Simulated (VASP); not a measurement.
# LiH (R-3m) in VASP: notebook

Runs on LiH. Level: PBE. Tasks: single point.

Everything below comes from runs of VASP 6.6.1. Logs are shortened: lines on timing, memory, paths and dates and some standing lists are left out, and cuts for length are marked.

**1. The cell of the first run**

The structure is trigonal, space group R-3m (No. 166). The conventional cell has a = 2.747 Å, b = 2.747 Å, c = 28.025 Å, α = 90.00°, β = 90.00°, γ = 120.00°. Within 2.6 Å of Li (site symmetry -3m) lie 6 H at 1.99 Å and 2 Li at 2.40 Å. Li (site symmetry -3m) has 6 H at 1.95 Å within 2.6 Å. Within 2.6 Å of Li (site symmetry 3m) lie 6 H at 1.95 to 1.99 Å and 1 Li at 2.40 Å. H (site symmetry 3m) has 6 Li at 1.95 Å within 2.6 Å. Within 2.6 Å of H (site symmetry 3m) lie 6 Li at 1.99 Å.

**2. Single point, PBE (7.63 Å³/atom)**

File INCAR:

```
SYSTEM = LiH
ALGO = Normal
EDIFF = 1E-6
ENCUT = 520
GGA = PE
ISIF = 2
ISMEAR = 0
LASPH = .True.
LCHARG = .False.
LREAL = .False.
LWAVE = .False.
NBANDS = 18
NELM = 100
PREC = Accurate
SIGMA = 0.02
```

File KPOINTS:

```
k-points
0
Gamma
  12 12 12
  0 0 0
```

File POSCAR:

```
LiH
1.0
    1.3734848503      0.7929818644      9.3416414446
   -1.3734848503      0.7929818644      9.3416414446
    0.0000000000     -1.5859636797      9.3416414487
Li H
4 4
Direct
    0.0000000000      0.0000000000      0.0000000000
    0.5000000000      0.5000000000      0.5000000000
    0.9143449044      0.9143449044      0.9143449044
    0.0856550956      0.0856550956      0.0856550956
    0.7928016000      0.7928016000      0.7928016000
    0.2071984000      0.2071984000      0.2071984000
    0.6238723866      0.6238723866      0.6238723866
    0.3761276134      0.3761276134      0.3761276134
```

Potentials or basis: VASP PAW PBE potentials, release 64 (Li_sv, H).

Started as:

```sh
$ cat potpaw_PBE.64/Li_sv/POTCAR potpaw_PBE.64/H/POTCAR > POTCAR
$ mpirun -np 1 vasp_std > vasp.out
```

OUTCAR:

```text
SYSTEM = LiH
   EDIFF = 1E-6
   ENCUT = 520
   GGA = PE
   ISIF = 2
   ISMEAR = 0
   LASPH = .True.
   LREAL = .False.
   NELM = 100
   PREC = Accurate

 ion  position               nearest neighbor table
   1  0.000  0.000  0.000-   3 2.40   4 2.40
   2  0.500  0.500  0.500-
   3  0.914  0.914  0.914-   1 2.40
   4  0.086  0.086  0.086-   1 2.40
   5  0.793  0.793  0.793-
   6  0.207  0.207  0.207-
   7  0.624  0.624  0.624-
   8  0.376  0.376  0.376-

  LATTYP: Found a trigonal (rhomboedric) cell.
 ALAT       =     9.4753124355
 COS(alpha) =     0.9579766506

  Lattice vectors:

 A1 = (   1.3734848503,   0.7929818644,   9.3416414446)
 A2 = (  -1.3734848503,   0.7929818644,   9.3416414446)
 A3 = (   0.0000000000,  -1.5859636797,   9.3416414487)

Analysis of symmetry for initial positions (statically):
=====================================================================
 Subroutine PRICEL returns:
 Original cell was already a primitive cell.

 Routine SETGRP: Setting up the symmetry group for a
 trigonal (rhombohedral) supercell.

 Subroutine GETGRP returns: Found 12 space group operations
 (whereof 12 operations were pure point group operations)
 out of a pool of 12 trial point group operations.

The static configuration has the point symmetry D_3d.

Analysis of symmetry for dynamics (positions and initial velocities):
=====================================================================
 Subroutine PRICEL returns:
 Original cell was already a primitive cell.

 Routine SETGRP: Setting up the symmetry group for a
 trigonal (rhombohedral) supercell.

 Subroutine GETGRP returns: Found 12 space group operations
 (whereof 12 operations were pure point group operations)
 out of a pool of 12 trial point group operations.

The dynamic configuration has the point symmetry D_3d.

 Subroutine INISYM returns: Found 12 space group operations
 (whereof 12 operations are pure point group operations),
 and found     1 'primitive' translations

----------------------------------------------------------------------------------------

                                     Primitive cell

[... 103 lines left out ...]
   LREAL  =      F    real-space projection
   EDIFFG = 0.1E-04   stopping-criterion for IOM
   NSW    =      0    number of steps for IOM
   IBRION =     -1    ionic relax: 0-MD 1-quasi-New 2-CG
   NFREE  =      0    steps in history (QN), initial steepest desc. (CG)
   ISIF   =      2    stress and relaxation
   ISYM   =      2    0-nonsym 1-usesym 2-fastsym
   POTIM  = 0.5000    time-step for ionic-motion
   TEBEG  =    0.0;   TEEND  =   0.0 temperature during run
   PSTRESS=    0.0 pullay stress
   NELECT =      16.0000    total number of electrons
   NUPDOWN=      -1.0000    fix difference up-down
   EMIN   =  10.00;   EMAX   =-10.00  energy-range for DOS
   EFERMI =   0.00;   METHOD = LEGACY
   ISMEAR =     0;   SIGMA  =   0.02  broadening in eV -4-tet -1-fermi 0-gaus
   EFERMI_NEDOS =   21; number of points for ismear=-14 and -15
   IALGO  =     38    algorithm
   IMIX   =      4    mixing-type and parameters
     AMIX     =   0.40;   BMIX     =  1.00
     AMIX_MAG =   1.60;   BMIX_MAG =  1.00
  volume/ion in A,a.u.               =       7.63        51.50
  Fermi-wavevector in a.u.,A,eV,Ry     =   1.047678  1.979823 14.934139  1.097628
  Thomas-Fermi vector in A             =   2.182568
   LORBIT       =      0    0 simple, 1 ext, 2 COOP (PROOUT), +10 PAW based schemes
   GGA     = PE    functional components
   LHFCALC =     F    Hartree Fock is set to
   AEXX    =    0.0000 exact exchange contribution
   IVDW    =     0    specifies the selected vdW correction
   LEPSILON=     F    determine dielectric tensor
   LRPA    =     F    only Hartree local field effects (RPA)
 non-spin polarized calculation
 Gauss-broadening in eV      SIGMA  =   0.02
  energy-cutoff  :      520.00
  volume of cell :       61.05
 maximum number of plane-waves:      1668
   NGX = 35   NGY = 35   NGZ = 35

 number of electron      15.9999985 magnetization

 Free energy of the ion-electron system (eV)
  ---------------------------------------------------
  ext. energy  EPLUGINS =         0.00000000
  ---------------------------------------------------
  free energy    TOTEN  =       -24.26484328 eV

  energy without entropy =      -24.26484328  energy(sigma->0) =      -24.26484328

 E-fermi :   0.5198     XC(G=0):  -8.6812

 val. band max:        0.2986964847   @ k =   0.5000   0.5000   0.0000
 cond. band min:       3.9329976240   @ k =   0.5000   0.0000   0.0000
 fundamental gap:      3.6343011393
 Fermi energy:         0.5198089290

 k-point     1 :       0.0000    0.0000    0.0000
  band No.  band energies     occupation
      1     -44.0224      2.00000
      2     -43.9542      2.00000
      3     -43.9501      2.00000
      4     -43.8895      2.00000
      5      -5.2954      2.00000
      6      -4.2825      2.00000
[... 481 lines left out ...]
      5      -1.8272      2.00000
      6      -1.5993      2.00000
[... 10 lines left out ...]
     17      10.7676      0.00000
     18      12.3255      0.00000

 [... further k-points ...]

------------------------ aborting loop because EDIFF is reached ----------------------------------------

  FORCE on cell =-STRESS in cart. coord.  units (eV):
  Direction    XX          YY          ZZ          XY          YZ          ZX
  --------------------------------------------------------------------------------------
  -------------------------------------------------------------------------------------
  Total        0.8522321      0.8522321      0.8148666      0.0000000     -0.0000000      0.0000000
  in kB       22.3669565     22.3669565     21.3862936      0.0000000     -0.0000000      0.0000000
  external PRESSURE =      22.0400689 kB  Pullay stress =       0.0000000 kB

 VOLUME and BASIS-vectors are now :
 -----------------------------------------------------------------------------
  energy-cutoff  :      520.00
  volume of cell :       61.05
      direct lattice vectors                 reciprocal lattice vectors
     1.373484850  0.792981864  9.341641445     0.364037506  0.210177152  0.035682522
    -1.373484850  0.792981864  9.341641445    -0.364037506  0.210177152  0.035682522
     0.000000000 -1.585963680  9.341641449     0.000000000 -0.420354305  0.035682523

 POSITION                                       TOTAL-FORCE (eV/Angst)
 -----------------------------------------------------------------------------------
      0.00000      0.00000      0.00000         0.000000     -0.000000      0.000000
      0.00000      0.00000     14.01246         0.000000     -0.000000      0.000000
      0.00000      0.00000     25.62445         0.000000     -0.000000     -0.004485
      0.00000      0.00000      2.40048         0.000000      0.000000      0.004485
      0.00000      0.00000     22.21820         0.000000     -0.000000     -0.000065
      0.00000      0.00000      5.80672         0.000000      0.000000      0.000065
      0.00000      0.00000     17.48398         0.000000     -0.000000     -0.000263
      0.00000      0.00000     10.54095         0.000000      0.000000      0.000263
 -----------------------------------------------------------------------------------
    total drift:                                0.000000     -0.000000      0.000000

  FREE ENERGIE OF THE ION-ELECTRON SYSTEM (eV)
  ---------------------------------------------------
  free  energy   TOTEN  =       -24.2648432842 eV

  energy  without entropy=      -24.2648432842  energy(sigma->0) =      -24.26484328
```

stdout:

```text
POSCAR found type information on POSCAR LiH
 POSCAR found :  2 types and       8 ions
 scaLAPACK will be used
 LDA part: xc-table for (Slater+PW92), standard interpolation
 POSCAR, INCAR and KPOINTS ok, starting setup
 FFT: planning ... GRIDC
 FFT: planning ... GRID_SOFT
 FFT: planning ... GRID
 WAVECAR not read
 entering main loop
```

Run time: 37 min. Hardware: 1 thread of Oxide Virtual Turin-like, shared host; peak memory 0.67 GiB.

Results:

```
Free energy            : -24.2648 eV
Largest force          : 0.004 eV/Å
Band gap on the k mesh : 3.63 eV (least direct gap 3.70 eV)
```

Forces in eV/Å, atoms in the order of the input:
```
Li   0.000  0.000  0.000
Li   0.000  0.000  0.000
Li   0.000  0.000 -0.004
Li   0.000  0.000  0.004
H    0.000  0.000  0.000
H    0.000  0.000  0.000
H    0.000  0.000  0.000
H    0.000  0.000  0.000
```

Levels at points of the mesh, in eV from the valence-band top:
```
           k point  band 6  band 7  band 8  band 9  band 10  band 11
(0.00, 0.00, 0.00)   -4.58   -4.57   -3.03    4.85     9.31     9.34
(0.50, 0.00, 0.00)   -2.34   -0.60   -0.60    3.63     4.59     5.32
(0.50, 0.50, 0.00)   -1.66   -1.63    0.00    3.70     4.68     5.01
(0.50, 0.50, 0.50)   -5.22   -3.59   -3.58    6.06     6.24    13.50
```

Caveat: the cutoff is under 1.25 times the usual one of these potentials, so pressure, stress and relaxed cells hold a basis-set (Pulay) error.

**3. Single point, PBE (7.87 Å³/atom)**

This run uses another cell than the first one, of 7.87 Å³/atom.

File INCAR:

```
  ALGO = Normal
  EDIFF = 1E-6
  ENCUT = 520
  GGA = PE
  ISIF = 2
  ISMEAR = 0
  LASPH = True
  LCHARG = False
  LREAL = False
  LWAVE = False
  NBANDS = 18
  NELM = 80
  PREC = Accurate
  SIGMA = 0.02
```

File KPOINTS:

```
k-points
0
Gamma
  12 12 12
```

File POSCAR:

```
LiH
1.0
    1.3891241772      0.8020112341      9.4239436660
   -1.3891241772      0.8020112341      9.4239436660
    0.0000000000     -1.6040224188      9.4239436702
Li H
4 4
Direct
    0.0000000000      0.0000000000      0.0000000000
    0.5000000000      0.5000000000      0.5000000000
    0.9142480000      0.9142480000      0.9142480000
    0.0857520000      0.0857520000      0.0857520000
    0.7928420000      0.7928420000      0.7928420000
    0.2071580000      0.2071580000      0.2071580000
    0.6238280000      0.6238280000      0.6238280000
    0.3761720000      0.3761720000      0.3761720000
```

Potentials or basis: VASP PAW PBE potentials, release 64 (Li_sv, H).

Started as:

```sh
$ cat potpaw_PBE.64/Li_sv/POTCAR potpaw_PBE.64/H/POTCAR > POTCAR
$ mpirun -np 1 vasp_std > vasp.out
```

OUTCAR:

```text
EDIFF = 1E-6
   ENCUT = 520
   GGA = PE
   ISIF = 2
   ISMEAR = 0
   LASPH = True
   LREAL = False
   NELM = 80
   PREC = Accurate

 ion  position               nearest neighbor table
   1  0.000  0.000  0.000-   3 2.42   4 2.42
   2  0.500  0.500  0.500-
   3  0.914  0.914  0.914-   1 2.42
   4  0.086  0.086  0.086-   1 2.42
   5  0.793  0.793  0.793-
   6  0.207  0.207  0.207-
   7  0.624  0.624  0.624-
   8  0.376  0.376  0.376-

  LATTYP: Found a trigonal (rhomboedric) cell.
 ALAT       =     9.5594770892
 COS(alpha) =     0.9577677847

  Lattice vectors:

 A1 = (   1.3891241772,   0.8020112341,   9.4239436660)
 A2 = (  -1.3891241772,   0.8020112341,   9.4239436660)
 A3 = (   0.0000000000,  -1.6040224188,   9.4239436702)

Analysis of symmetry for initial positions (statically):
=====================================================================
[... 188 lines left out ...]
 fundamental gap:      3.6266934354
 Fermi energy:         0.3771870645

 k-point     1 :       0.0000    0.0000    0.0000
  band No.  band energies     occupation
      1     -44.1949      2.00000
      2     -44.1328      2.00000
      3     -44.1291      2.00000
      4     -44.0744      2.00000
      5      -5.3307      2.00000
      6      -4.3186      2.00000
[... 481 lines left out ...]
      5      -1.9182      2.00000
      6      -1.6832      2.00000
[... 10 lines left out ...]
     17      10.4400      0.00000
     18      11.9833      0.00000

 [... further k-points ...]

------------------------ aborting loop because EDIFF is reached ----------------------------------------

  FORCE on cell =-STRESS in cart. coord.  units (eV):
  Direction    XX          YY          ZZ          XY          YZ          ZX
  --------------------------------------------------------------------------------------
  -------------------------------------------------------------------------------------
  Total        0.3424064      0.3424064      0.3940169      0.0000000      0.0000000      0.0000000
  in kB        8.7085726      8.7085726     10.0212049      0.0000000      0.0000000      0.0000000
  external PRESSURE =       9.1461167 kB  Pullay stress =       0.0000000 kB

 VOLUME and BASIS-vectors are now :
 -----------------------------------------------------------------------------
  energy-cutoff  :      520.00
  volume of cell :       62.99
      direct lattice vectors                 reciprocal lattice vectors
     1.389124177  0.802011234  9.423943666     0.359939024  0.207810892  0.035370896
    -1.389124177  0.802011234  9.423943666    -0.359939024  0.207810892  0.035370896
     0.000000000 -1.604022419  9.423943670     0.000000000 -0.415621784  0.035370897

 POSITION                                       TOTAL-FORCE (eV/Angst)
 -----------------------------------------------------------------------------------
      0.00000      0.00000      0.00000        -0.000000      0.000000     -0.000000
      0.00000      0.00000     14.13592         0.000000      0.000000     -0.000000
      0.00000      0.00000     25.84746         0.000000      0.000000      0.001198
      0.00000      0.00000      2.42437         0.000000     -0.000000     -0.001198
      0.00000      0.00000     22.41510         0.000000      0.000000      0.000548
      0.00000      0.00000      5.85674         0.000000     -0.000000     -0.000548
      0.00000      0.00000     17.63676         0.000000     -0.000000     -0.000398
      0.00000      0.00000     10.63507         0.000000      0.000000      0.000398
 -----------------------------------------------------------------------------------
    total drift:                                0.000000      0.000000     -0.000000

  FREE ENERGIE OF THE ION-ELECTRON SYSTEM (eV)
  ---------------------------------------------------
  free  energy   TOTEN  =       -24.2866597129 eV

  energy  without entropy=      -24.2866597129  energy(sigma->0) =      -24.28665971
```

OSZICAR:

```text
N       E                     dE             d eps       ncg     rms          rms(c)
DAV:   1     0.558149250925E+02    0.55815E+02   -0.59950E+03  6804   0.901E+02
DAV:   2    -0.138139318112E+02   -0.69629E+02   -0.66063E+02  8316   0.217E+02
DAV:   3    -0.250875366958E+02   -0.11274E+02   -0.11157E+02 13208   0.498E+01
DAV:   4    -0.252678586081E+02   -0.18032E+00   -0.18024E+00  8566   0.106E+01
DAV:   5    -0.252711793287E+02   -0.33207E-02   -0.33204E-02 10374   0.113E+00    0.579E+00
DAV:   6    -0.245263863595E+02    0.74479E+00   -0.26915E-01  8856   0.241E+00    0.294E+00
DAV:   7    -0.242742945270E+02    0.25209E+00   -0.48306E-01  9316   0.328E+00    0.436E-01
DAV:   8    -0.242871515711E+02   -0.12857E-01   -0.63547E-02  9794   0.147E+00    0.180E-01
DAV:   9    -0.242866338129E+02    0.51776E-03   -0.15471E-03  9294   0.242E-01    0.789E-02
DAV:  10    -0.242866610698E+02   -0.27257E-04   -0.33022E-04  9046   0.105E-01    0.249E-02
DAV:  11    -0.242866587640E+02    0.23058E-05   -0.18396E-05  9226   0.300E-02    0.531E-03
DAV:  12    -0.242866597129E+02   -0.94894E-06   -0.13839E-06  7530   0.925E-03
   1 F= -.24286660E+02 E0= -.24286660E+02  d E =-.108720E-62
```

Wall time 47 min (1 thread of Oxide Virtual Turin-like, shared host); peak memory 0.72 GiB.

What came out:

```
Free energy            : -24.2867 eV
Band gap on the k mesh : 3.63 eV (least direct gap 3.70 eV)
```

Caveat: the cutoff is under 1.25 times the usual one of these potentials, so pressure, stress and relaxed cells hold a basis-set (Pulay) error. A k mesh can miss the band edges.
